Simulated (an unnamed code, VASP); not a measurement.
One calculation of KBr, two programs

Contents of INCAR:

```
SYSTEM = KBr
PREC = Accurate ; ENCUT = 600
EDIFF = 1E-7 ; ISMEAR = -1
SIGMA = 0.05 ; LREAL = .False.
LASPH = .True. ; NELM = 80
ALGO = Normal ; ISIF = 3
LWAVE = .False. ; LCHARG = .False.
GGA = B5 ; ALDAX = 1.0
AGGAX = 1.0 ; AGGAC = 1.0
ALDAC = 0.0 ; IVDW = 13
VDW_S6 = 1.0 ; VDW_S8 = 2.34076671
VDW_A1 = 0.44488865 ; VDW_A2 = 4.0933009
IBRION = 2 ; NSW = 60
EDIFFG = -0.01
```

The input KPOINTS:

```
regular mesh
0
Gamma
  7 7 7
  0 0 0
```

The input POSCAR:

```
KBr
1.0
    0.0000000000      3.3000000000      3.3000000000
    3.3000000000      0.0000000000      3.3000000000
    3.3000000000      3.3000000000      0.0000000000
Br K
1 1
Direct
    0.5000000000      0.5000000000      0.5000000000
    0.0000000000      0.0000000000      0.0000000000
```

File input.yaml:

```yaml
crystal:
  lattice:
    - [0.0, 3.3, 3.3]
    - [3.3, 0.0, 3.3]
    - [3.3, 3.3, 0.0]
  atoms:
    - { symbol: Br, position: [0.5, 0.5, 0.5] }
    - { symbol: K, position: [0.0, 0.0, 0.0] }
hamiltonian:
  xc: blyp
  pseudopotentials: { kind: paw }
  dispersion: d4
kpoints:
  mp_grid: { grid: [7, 7, 7] }
scf:
  occupations: { method: fermi_dirac, width: 0.05 }
output:
  forces: true
  stress: true
relax:
  f_tol: 0.01
  max_steps: 40
  cell: { stress_tol: 0.05 }
```

Alike in both runs: task relaxation of cell and atoms; functional BLYP; dispersion D4; k mesh 7 × 7 × 7; occupations fermi-dirac, width 0.05 eV; no spin polarisation.

|  | VASP | unnamed code |
| --- | --- | --- |
| version | VASP 6.6.1 | unnamed code |
| potentials or method | VASP PAW PBE potentials, release 64 (Br, K_sv) | unnamed-code PAW |
| plane-wave cutoff (eV) | 600 | 420 |
| valence electrons in the cell | 16 | 16 |

VASP gave:

| Item | Value |
| --- | --- |
| relaxed volume (Å³/atom) | 36.74 |
| relaxed length of the cell vector where the two differ most in proportion (Å) | 4.702 |

Q: Which values does the unnamed code return?

A: Relaxed volume (Å³/atom): 36.60; relaxed length of the cell vector where the two differ most in proportion (Å): 4.695.

VASP's potentials were made for PBE, not for BLYP.

Noted on the unnamed code's run: odd divisions of the mesh miss points on the zone boundary, where band edges often lie, so the gap on the mesh can be too wide; the plane-wave basis is chosen anew once the cell has moved, so the energies of steps on either side of that aren't comparable.

Cost of the runs:

|  | VASP | unnamed code |
| --- | --- | --- |
| wall time | not given | 0.91 s |
| run on | 1 core | 2 threads |
| processor | Intel Xeon Platinum 8488C (Sapphire Rapids) | AMD EPYC 9R45 (Zen 5) |
| launch command | `mpirun -np 1 vasp_std > vasp.out` | `dft run input.yaml --threads 2 --pin off --max-ram 5632MiB --backend cpu --events-out ev --progress --plain --runs-dir out` |

Each run was timed once on a shared host, so it is rough. The unnamed code's time covers its whole relaxation, of 4 steps. The unnamed code was a development build.
